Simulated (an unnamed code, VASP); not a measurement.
**Two plane-wave programs on Na3B2**

```xyz
5
Lattice="3.8506 0.0000 0.0000 -1.9253 3.3347 0.0000 0.0000 0.0000 8.3100" Properties=species:S:1:pos:R:3 pbc="T T T"
Na    0.0000    0.0000    0.0000
Na    0.0000    2.2232    5.7068
Na    1.9253    1.1116    2.6032
B     0.0000    2.2232    0.0576
B     1.9253    1.1116    8.2524
```

Alike in both runs: functional PBE; k mesh 12 × 12 × 6; occupations gaussian, width 0.1 eV; no spin polarisation.

The unnamed code relaxed the structure, and its values are those at the end. VASP's run is a single point on that final structure, the one shown.

|  | VASP | unnamed code |
| --- | --- | --- |
| version | VASP 6.6.1 | unnamed code |
| potentials or method | VASP PAW PBE potentials, release 64 (Na_pv, B) | scalar-relativistic, plane waves, PAW |
| plane-wave cutoff (eV) | 520 | 420 |
| valence electrons in the cell | 27 | 33 |

The unnamed code gave:

- gap on the k mesh at the Fermi level (eV): none
- pressure (GPa): 0.0

**Question.** What did VASP give for the same quantities?

**Answer.** gap on the k mesh at the Fermi level (eV): none; pressure (GPa): 0.1.

A gap of «none» marks a metal or a gap that the smearing closes. VASP's potentials hold 27 valence electrons a cell and the unnamed code's 33, so a difference there can come from the potentials and not from the codes.

Time and hardware:

|  | unnamed code | VASP |
| --- | --- | --- |
| wall time | 56 s | not given |
| run on | 1 thread | 1 core |
| processor | Arm Neoverse V1 | AMD EPYC 7R13 |
| launch command | `dft run input.yaml --threads 1 --pin off --max-ram 2560MiB --backend cpu --events-out ev --progress --plain --runs-dir out` | `mpirun -np 1 vasp_std > vasp.out` |

Each time is that of a single run on a shared host, so it is rough. The unnamed code's time covers its whole relaxation, of 4 steps. The unnamed code was a development build. These times show the scale of the cost.
